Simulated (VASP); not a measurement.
# Cs4I (Pm-3m) in VASP: notebook

Runs on Cs4I. Level: PBE. Tasks: single point.

Everything below comes from runs of VASP 6.6.1. Logs are shortened: lines on timing, memory, paths and dates and some standing lists are left out, and cuts for length are marked.

### 1 The cell of the first run

The structure is cubic, space group Pm-3m (No. 221). Conventional cell: a = 6.630 Å, b = 6.630 Å, c = 6.630 Å, α = 90.00°, β = 90.00°, γ = 90.00°. Within 4.4 Å of Cs (site symmetry 4/mmm) lie 2 I at 3.32 Å. I (site symmetry m-3m) has 6 Cs at 3.32 Å within 4.4 Å.

The cell was generated, and may not be a known phase.

### 2 Single point, PBE

The input, INCAR:

```
SYSTEM = Cs4I
ALGO = Fast
EDIFF = 1E-7
ENCUT = 520
GGA = PE
ISIF = 2
ISMEAR = 0
LASPH = .True.
LCHARG = .False.
LREAL = .False.
LWAVE = .False.
NBANDS = 30
NELM = 60
PREC = Accurate
SIGMA = 0.1
```

The input, KPOINTS:

```
k-points
0
Gamma
  4 4 4
  0 0 0
```

The input, POSCAR:

```
Cs4I
1.0
    6.6303602900      0.0000000000      0.0000000000
    0.0000000000      6.6303602900      0.0000000000
    0.0000000000      0.0000000000      6.6303602900
Cs I
4 1
Direct
    0.5000000000      0.5000000000      0.5000000000
    0.5000000000      0.0000000000      0.0000000000
    0.0000000000      0.5000000000      0.0000000000
    0.0000000000      0.0000000000      0.5000000000
    0.0000000000      0.0000000000      0.0000000000
```

Potentials or basis: VASP PAW PBE potentials, release 64 (Cs_sv, I).

The run is started by

```
> cat potpaw_PBE.64/Cs_sv/POTCAR potpaw_PBE.64/I/POTCAR > POTCAR
> mpirun -np 1 vasp_std > vasp.out
```

OUTCAR:

```text
SYSTEM = Cs4I
   EDIFF = 1E-7
   ENCUT = 520
   GGA = PE
   ISIF = 2
   ISMEAR = 0
   LASPH = .True.
   LREAL = .False.
   NELM = 60
   PREC = Accurate

 ion  position               nearest neighbor table
   1  0.500  0.500  0.500-
   2  0.500  0.000  0.000-   5 3.32   5 3.32
   3  0.000  0.500  0.000-   5 3.32   5 3.32
   4  0.000  0.000  0.500-   5 3.32   5 3.32
   5  0.000  0.000  0.000-   2 3.32   3 3.32   4 3.32   4 3.32   3 3.32   2 3.32

  LATTYP: Found a simple cubic cell.
 ALAT       =     6.6303602900

  Lattice vectors:

 A1 = (   6.6303602900,   0.0000000000,   0.0000000000)
 A2 = (   0.0000000000,   6.6303602900,   0.0000000000)
 A3 = (   0.0000000000,   0.0000000000,   6.6303602900)

Analysis of symmetry for initial positions (statically):
=====================================================================
 Subroutine PRICEL returns:
 Original cell was already a primitive cell.

 Routine SETGRP: Setting up the symmetry group for a
 simple cubic supercell.

 Subroutine GETGRP returns: Found 48 space group operations
 (whereof 48 operations were pure point group operations)
 out of a pool of 48 trial point group operations.

The static configuration has the point symmetry O_h .

Analysis of symmetry for dynamics (positions and initial velocities):
=====================================================================
 Subroutine PRICEL returns:
 Original cell was already a primitive cell.

 Routine SETGRP: Setting up the symmetry group for a
 simple cubic supercell.

 Subroutine GETGRP returns: Found 48 space group operations
 (whereof 48 operations were pure point group operations)
 out of a pool of 48 trial point group operations.

The dynamic configuration has the point symmetry O_h .

 Subroutine INISYM returns: Found 48 space group operations
 (whereof 48 operations are pure point group operations),
 and found     1 'primitive' translations

----------------------------------------------------------------------------------------

                                     Primitive cell

  volume of cell :     291.4818

  direct lattice vectors                    reciprocal lattice vectors
     6.630360290  0.000000000  0.000000000     0.150821367  0.000000000  0.000000000
     0.000000000  6.630360290  0.000000000     0.000000000  0.150821367  0.000000000
     0.000000000  0.000000000  6.630360290     0.000000000  0.000000000  0.150821367

  length of vectors
     6.630360290  6.630360290  6.630360290     0.150821367  0.150821367  0.150821367

  position of ions in fractional coordinates (direct lattice)
     0.500000000  0.500000000  0.500000000
     0.500000000  0.000000000  0.000000000
     0.000000000  0.500000000  0.000000000
     0.000000000  0.000000000  0.500000000
     0.000000000  0.000000000  0.000000000

  ion indices of the primitive-cell ions
   primitive index   ion index
                 1           1
                 2           2
                 3           3
                 4           4
                 5           5

----------------------------------------------------------------------------------------

 KPOINTS: k-points

Automatic generation of k-mesh.
 Grid dimensions read from file:
 generate k-points for:    4    4    4

 Generating k-lattice:

  Cartesian coordinates                     Fractional coordinates (reciprocal lattice)
     0.037705342  0.000000000  0.000000000     0.250000000  0.000000000  0.000000000
     0.000000000  0.037705342  0.000000000     0.000000000  0.250000000  0.000000000
     0.000000000  0.000000000  0.037705342     0.000000000  0.000000000  0.250000000

  Length of vectors
     0.037705342  0.037705342  0.037705342

  Shift w.r.t. Gamma in fractional coordinates (k-lattice)
     0.000000000  0.000000000  0.000000000

 Subroutine IBZKPT returns following result:
 ===========================================

 Found     10 irreducible k-points:

 Following reciprocal coordinates:
            Coordinates               Weight
  0.000000  0.000000  0.000000      1.000000
  0.250000  0.000000  0.000000      6.000000
  0.500000  0.000000  0.000000      3.000000
  0.250000  0.250000  0.000000     12.000000
  0.500000  0.250000  0.000000     12.000000
  0.500000  0.500000  0.000000      3.000000
  0.250000  0.250000  0.250000      8.000000
  0.500000  0.250000  0.250000     12.000000
  0.500000  0.500000  0.250000      6.000000
  0.500000  0.500000  0.500000      1.000000
   k-points           NKPTS =     10   k-points in BZ     NKDIM =     10   number of bands    NBANDS=     30
   number of dos      NEDOS =    301   number of ions     NIONS =      5
   total plane-waves  NPLWV = 125000
   dimension x,y,z NGX =    50 NGY =   50 NGZ =   50
   dimension x,y,z NGXF=   100 NGYF=  100 NGZF=  100
   ions per type =               4   1
   NGX,Y,Z   is equivalent  to a cutoff of  12.54, 12.54, 12.54 a.u.
   NGXF,Y,Z  is equivalent  to a cutoff of  25.07, 25.07, 25.07 a.u.
 SYSTEM =  Cs4I
   PREC   = accura    normal or accurate (medium, high low for compatibility)
   ISTART =      0    job   : 0-new  1-cont  2-samecut
   ICHARG =      2    charge: 1-file 2-atom 10-const
   ISPIN  =      1    spin polarized calculation?
   LNONCOLLINEAR =      F non collinear calculations
   LSORBIT =      F    spin-orbit coupling
   LASPH  =      T    aspherical Exc in radial PAW
   ENCUT  =  520.0 eV  38.22 Ry    6.18 a.u.  12.33 12.33 12.33*2*pi/ulx,y,z
   NELM   =     60;   NELMIN=  2; NELMDL= -5     # of ELM steps
   EDIFF  = 0.1E-06   stopping-criterion for ELM
   LREAL  =      F    real-space projection
   EDIFFG = 0.1E-05   stopping-criterion for IOM
   NSW    =      0    number of steps for IOM
   IBRION =     -1    ionic relax: 0-MD 1-quasi-New 2-CG
   NFREE  =      0    steps in history (QN), initial steepest desc. (CG)
   ISIF   =      2    stress and relaxation
   ISYM   =      2    0-nonsym 1-usesym 2-fastsym
   POTIM  = 0.5000    time-step for ionic-motion
   TEBEG  =    0.0;   TEEND  =   0.0 temperature during run
   PSTRESS=    0.0 pullay stress
   NELECT =      43.0000    total number of electrons
   NUPDOWN=      -1.0000    fix difference up-down
   EMIN   =  10.00;   EMAX   =-10.00  energy-range for DOS
   EFERMI =   0.00;   METHOD = LEGACY
   ISMEAR =     0;   SIGMA  =   0.10  broadening in eV -4-tet -1-fermi 0-gaus
   EFERMI_NEDOS =   21; number of points for ismear=-14 and -15
   IALGO  =     68    algorithm
   IMIX   =      4    mixing-type and parameters
     AMIX     =   0.40;   BMIX     =  1.00
     AMIX_MAG =   1.60;   BMIX_MAG =  1.00
  volume/ion in A,a.u.               =      58.30       393.40
  Fermi-wavevector in a.u.,A,eV,Ry     =   0.865022  1.634655 10.180739  0.748263
  Thomas-Fermi vector in A             =   1.983204
   LORBIT       =      0    0 simple, 1 ext, 2 COOP (PROOUT), +10 PAW based schemes
   GGA     = PE    functional components
   LHFCALC =     F    Hartree Fock is set to
   AEXX    =    0.0000 exact exchange contribution
   IVDW    =     0    specifies the selected vdW correction
   LEPSILON=     F    determine dielectric tensor
   LRPA    =     F    only Hartree local field effects (RPA)
 non-spin polarized calculation
 RMM-DIIS sequential band-by-band and
 Gauss-broadening in eV      SIGMA  =   0.10
  energy-cutoff  :      520.00
  volume of cell :      291.48
 maximum number of plane-waves:      7884
 NGX is ok and might be reduce to    50

 number of electron      42.9999991 magnetization

 Free energy of the ion-electron system (eV)
  ---------------------------------------------------
  ext. energy  EPLUGINS =         0.00000000
  ---------------------------------------------------
  free energy    TOTEN  =        -5.83818184 eV

  energy without entropy =       -5.81145728  energy(sigma->0) =       -5.82481956

 E-fermi :   3.0727     XC(G=0):  -7.2292

 val. band max:        3.0302598263   @ k =   0.5000   0.5000   0.0000
 cond. band min:       3.0837120520   @ k =   0.2500   0.0000   0.0000
 fundamental gap:      0.0534522257
 Fermi energy:         3.0727031410

 k-point     1 :       0.0000    0.0000    0.0000
  band No.  band energies     occupation
      1     -20.6775      2.00000
      2     -20.6090      2.00000
      3     -20.5906      2.00000
      4     -20.5906      2.00000
      5     -11.8463      2.00000
      6      -8.0905      2.00000
[... 22 lines left out ...]
     29       5.3185      0.00000
     30       6.0199      0.00000

 k-point     2 :       0.2500    0.0000    0.0000
  band No.  band energies     occupation
      1     -20.6654      2.00000
      2     -20.6134      2.00000
      3     -20.5971      2.00000
      4     -20.5905      2.00000
      5     -11.9294      2.00000
      6      -8.0565      2.00000
[... 22 lines left out ...]
     29       5.4095      0.00000
     30       5.4102      0.00000

 k-point     3 :       0.5000    0.0000    0.0000
  band No.  band energies     occupation
      1     -20.6391      2.00000
      2     -20.6351      2.00000
      3     -20.6005      2.00000
      4     -20.5904      2.00000
      5     -12.0061      2.00000
      6      -8.0162      2.00000
[... 22 lines left out ...]
     29       4.9373      0.00000
     30       5.0841      0.00000

 k-point     4 :       0.2500    0.2500    0.0000
  band No.  band energies     occupation
      1     -20.6550      2.00000
      2     -20.6141      2.00000
      3     -20.6013      2.00000
      4     -20.5946      2.00000
      5     -12.0095      2.00000
      6      -8.0250      2.00000
[... 154 lines left out ...]
     29       4.8952      0.00000
     30       5.5180      0.00000

 k-point     9 :       0.5000    0.5000    0.2500
  band No.  band energies     occupation
      1     -20.6234      2.00000
      2     -20.6133      2.00000
      3     -20.6119      2.00000
      4     -20.6119      2.00000
      5     -12.2289      2.00000
      6      -7.7746      2.00000
[... 22 lines left out ...]
     29       5.0364      0.00000
     30       5.1109      0.00000

 k-point    10 :       0.5000    0.5000    0.5000
  band No.  band energies     occupation
      1     -20.6233      2.00000
      2     -20.6118      2.00000
      3     -20.6118      2.00000
      4     -20.6118      2.00000
      5     -12.2973      2.00000
      6      -7.8346      2.00000
[... 22 lines left out ...]
     29       5.3189      0.00000
     30       5.3212      0.00000

------------------------ aborting loop because EDIFF is reached ----------------------------------------

  FORCE on cell =-STRESS in cart. coord.  units (eV):
  Direction    XX          YY          ZZ          XY          YZ          ZX
  --------------------------------------------------------------------------------------
  -------------------------------------------------------------------------------------
  Total        9.6356359      9.6356359      9.6356359     -0.0000000      0.0000000     -0.0000000
  in kB       52.9638536     52.9638536     52.9638536     -0.0000000      0.0000000     -0.0000000
  external PRESSURE =      52.9638536 kB  Pullay stress =       0.0000000 kB

 VOLUME and BASIS-vectors are now :
 -----------------------------------------------------------------------------
  energy-cutoff  :      520.00
  volume of cell :      291.48
      direct lattice vectors                 reciprocal lattice vectors
     6.630360290  0.000000000  0.000000000     0.150821367  0.000000000  0.000000000
     0.000000000  6.630360290  0.000000000     0.000000000  0.150821367  0.000000000
     0.000000000  0.000000000  6.630360290     0.000000000  0.000000000  0.150821367

 POSITION                                       TOTAL-FORCE (eV/Angst)
 -----------------------------------------------------------------------------------
      3.31518      3.31518      3.31518         0.000000      0.000000      0.000000
      3.31518      0.00000      0.00000         0.000000      0.000000      0.000000
      0.00000      3.31518      0.00000         0.000000      0.000000      0.000000
      0.00000      0.00000      3.31518         0.000000      0.000000      0.000000
      0.00000      0.00000      0.00000         0.000000      0.000000      0.000000
 -----------------------------------------------------------------------------------
    total drift:                                0.000000      0.000000     -0.000000

  FREE ENERGIE OF THE ION-ELECTRON SYSTEM (eV)
  ---------------------------------------------------
  free  energy   TOTEN  =        -5.8381818387 eV

  energy  without entropy=       -5.8114572790  energy(sigma->0) =       -5.82481956
```

Run time: 4.5 min. Hardware: 1 thread of Oxide Virtual Turin-like, shared host; peak memory 0.33 GiB.

Results:

- Free energy: -5.8382 eV
- Pressure: 5.3 GPa
- Band gap on the k mesh: zero (an odd number of electrons rules out a gap without spin polarisation)

Levels at points of the mesh, in eV from the Fermi level:
```csv
k point,band 19,band 20,band 21,band 22,band 23,band 24
"(0.00, 0.00, 0.00)",-3.97,-3.97,-1.86,-0.29,-0.29,0.12
"(0.50, 0.00, 0.00)",-4.06,-4.06,-0.81,-0.47,0.45,0.54
"(0.50, 0.50, 0.00)",-5.36,-4.14,-0.04,0.36,0.36,0.57
"(0.50, 0.50, 0.50)",-5.46,-5.46,-0.32,0.38,0.38,0.38
```

Caveat: the cell stands under pressure; spin-orbit coupling is left out, which moves the levels of the heavy elements.

### 3 Single point, PBE

This run uses another cell than the first one, of 92.73 Å³/atom.

The input, INCAR:

```
SYSTEM = Cs4I
ALGO     = Fast           ! electronic algorithm
EDIFF    = 1E-7           ! SCF threshold, eV
ENCUT    = 520            ! plane-wave cutoff, eV
GGA      = PE             ! functional
ISIF     = 2              ! what is computed and relaxed
ISMEAR   = 0              ! smearing method
LASPH    = .TRUE.         ! aspherical terms in the spheres
LCHARG   = .FALSE.        ! write CHGCAR
LREAL    = .FALSE.        ! projectors in reciprocal space
LWAVE    = .FALSE.        ! write WAVECAR
NBANDS   = 30             ! bands
NELM     = 60             ! most SCF steps
PREC     = Accurate       ! precision mode
SIGMA    = 0.1            ! smearing width, eV
```

The input, KPOINTS:

```
k-points
0
G
  4 4 4
  0 0 0
```

Edit POSCAR of step 2 so:

```diff
@@ -2,5 +2,5 @@
 1.0
-    6.6303602900      0.0000000000      0.0000000000
-    0.0000000000      6.6303602900      0.0000000000
-    0.0000000000      0.0000000000      6.6303602900
+    7.7398666622      0.0000000000      0.0000000000
+    0.0000000000      7.7398666622      0.0000000000
+    0.0000000000      0.0000000000      7.7398666622
 Cs I
```

Potentials or basis: VASP PAW PBE potentials, release 64 (Cs_sv, I).

The run is started by

```
> cat potpaw_PBE.64/Cs_sv/POTCAR potpaw_PBE.64/I/POTCAR > POTCAR
> mpirun -np 1 vasp_std > vasp.out
```

Run time: 7.2 min. Hardware: 1 thread of Oxide Virtual Turin-like, shared host; peak memory 0.52 GiB.

Results (log left out):

| Quantity | Value |
| --- | --- |
| Free energy | -7.8386 eV |
| Pressure | 0.1 GPa |
| Band gap on the k mesh | zero (an odd number of electrons rules out a gap without spin polarisation) |

Levels at points of the mesh, in eV from the Fermi level:
```csv
k point,band 18,band 19,band 20,band 21,band 22,band 23,band 24,band 25
"(0.00, 0.00, 0.00)",-3.93,-3.93,-3.93,-1.53,0.16,0.16,0.82,0.82
"(0.50, 0.00, 0.00)",-4.29,-3.95,-3.95,-0.80,-0.57,0.65,1.01,1.01
"(0.50, 0.50, 0.00)",-4.31,-4.31,-3.97,-0.30,0.05,0.05,0.32,1.15
"(0.50, 0.50, 0.50)",-4.33,-4.33,-4.33,-0.13,0.45,0.45,0.45,0.63
```

Caveat: spin-orbit coupling is left out, which moves the levels of the heavy elements.

The gap in the log of VASP goes by the Fermi energy; the results here count the filled bands.